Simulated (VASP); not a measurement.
A run of VASP 6.6.1 is set up as follows.

POSCAR

```
TiAl3
1.0
    2.7847609986      0.0000000000      0.0000000000
    0.0000000000      4.6745084989      0.0000000000
    0.0000000000      0.0000000000      4.9022640733
Ti Al
1 3
Direct
    0.0000000000      0.5000000000      0.1637640511
    0.5000000000      0.5000000000      0.6639014191
    0.5000000000      0.0000000000      0.3336653549
    0.0000000000      0.0000000000      0.8386681749
```

INCAR.step1

```
SYSTEM = TiAl3
PREC = Accurate
ENCUT = 520
ISMEAR = 0
SIGMA = 0.15
LREAL = .False.
LASPH = .True.
NELM = 60
NBANDS = 18
GGA = PE
ALGO = Normal
EDIFF = 1E-4
LWAVE = .True.
LCHARG = .False.
```

File INCAR.step2:

```
SYSTEM = TiAl3
PREC = Accurate
ENCUT = 520
EDIFF = 1E-7
ISMEAR = 0
SIGMA = 0.15
LREAL = .False.
LASPH = .True.
NELM = 60
ALGO = Normal
ISIF = 2
LWAVE = .False.
LCHARG = .False.
METAGGA = R2SCAN
LMIXTAU = .True.
NBANDS = 18
ISTART = 1
```

KPOINTS

```
Automatic mesh
0
Gamma
  12 8 8
  0 0 0
```

Potentials or basis: VASP PAW PBE potentials, release 64 (Ti_sv, Al).

Launch:

```sh
$ cat potpaw_PBE.64/Ti_sv/POTCAR potpaw_PBE.64/Al/POTCAR > POTCAR
$ cp INCAR.step1 INCAR
$ mpirun -np 1 vasp_std > vasp.out
$ cp INCAR.step2 INCAR
$ mpirun -np 1 vasp_std > vasp.out
```

(1) What does it give for the band gap on the k mesh?

(2) Estimate the pressure.

(3) What does it give for the largest force?

Answers

(1) zero (an odd number of electrons rules out a gap without spin polarisation).

(2) -0.1 GPa.

(3) 0.015 eV/Å.

Caveat: the PAW data sets were made with another functional, which shifts forces and pressure a little.

Time and hardware: the r2SCAN single point behind this (4 atoms in its input) needed 11 min of wall time on one MPI rank of Intel Xeon 8259CL. The host was shared with other jobs, which can slow a run.
